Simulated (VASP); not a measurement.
Wanted: the native input for a VASP 6.6.1 run.

* Task: relaxation of cell and atoms
* Functional: PBE
* Potentials or basis: VASP PAW PBE potentials, release 64 (Mg, Ti_sv, O)
* Cutoff: 600 eV
* k mesh: 6 × 6 × 2
* Occupations: gaussian, width 0.2 eV
* Spin: collinear spin
* Starting moments: [0.0, 0.0, 1.0, 1.0, 0.0, 0.0, 0.0] μB
* Dipole correction: no
* Further INCAR settings: ALGO = Normal; EDIFF = 1e-06; IBRION = 2; EDIFFG = -0.08; NSW = 36; ISIF = 3

The structure of Mg2Ti2O3 lies in POSCAR:

```
Mg2Ti2O3
1.0
    3.0500000000      0.0000000000      0.0000000000
   -1.5250000000      2.6413774800      0.0000000000
    0.0000000000      0.0000000000     10.6000000000
Mg Ti O
2 2 3
Direct
    0.3333333300      0.6666666700      0.1220000000
    0.6666666700      0.3333333300      0.8780000000
    0.6666666700      0.3333333300      0.3650000000
    0.3333333300      0.6666666700      0.6350000000
    0.0000000000      0.0000000000      0.2450000000
    0.0000000000      0.0000000000      0.7550000000
    0.0000000000      0.0000000000      0.0000000000
```

The input as run:

INCAR

```
  PREC = Accurate
  ENCUT = 600
  EDIFF = 1E-6
  ISMEAR = 0
  SIGMA = 0.2
  LREAL = False
  LASPH = True
  NELM = 150
  ALGO = Normal
  ISIF = 3
  LWAVE = False
  LCHARG = False
  ISPIN = 2
  MAGMOM = 0 0 1 1 0 0 0
  LORBIT = 11
  LMAXMIX = 4
  GGA = PE
  IBRION = 2
  NSW = 36
  EDIFFG = -0.08
```

KPOINTS

```
regular mesh
0
Gamma
  6 6 2
```

Potentials or basis: VASP PAW PBE potentials, release 64 (Mg, Ti_sv, O).

Launch:

```sh
$ cat potpaw_PBE.64/Mg/POTCAR potpaw_PBE.64/Ti_sv/POTCAR potpaw_PBE.64/O/POTCAR > POTCAR
$ mpirun -np 1 vasp_std > vasp.out
```

It gave:

```yaml
Relaxed_volume: 10.93 Å³/atom
Relaxed_cell: a = 2.949 Å, b = 2.949 Å, c = 10.155 Å, α = 90.00°, β = 90.00°, γ = 120.00°
Space_group_after_relaxing_to_0.1_Å: P-3m1 (No. 164)
Energy_gained_by_relaxing: 159.5 meV/atom
Ionic_steps: 10
Pressure_after_relaxing: -0.1 GPa
Largest_force_after_relaxing: 0.055 eV/Å
Band_gap_on_the_k_mesh: zero (filled and empty bands overlap)
Net_moment: 0.00 μB per cell
Valence_electrons_inside_the_program's_atomic_spheres: Mg 0.38; Ti 10.25; O 5.05, 5.07 (each value once)
```

Caveat: the k points lie up to 0.41 Å⁻¹ apart in the final cell, too coarse for converged energies and pressures of a metal; the relaxation stopped at a loose force limit of 0.08 eV/Å, so its end isn't a converged minimum.

Wall time 7.2 min on 1 thread of Intel(R) Xeon(R) 6975P-C (Granite Rapids), on a shared host, peak memory 0.3 GiB.
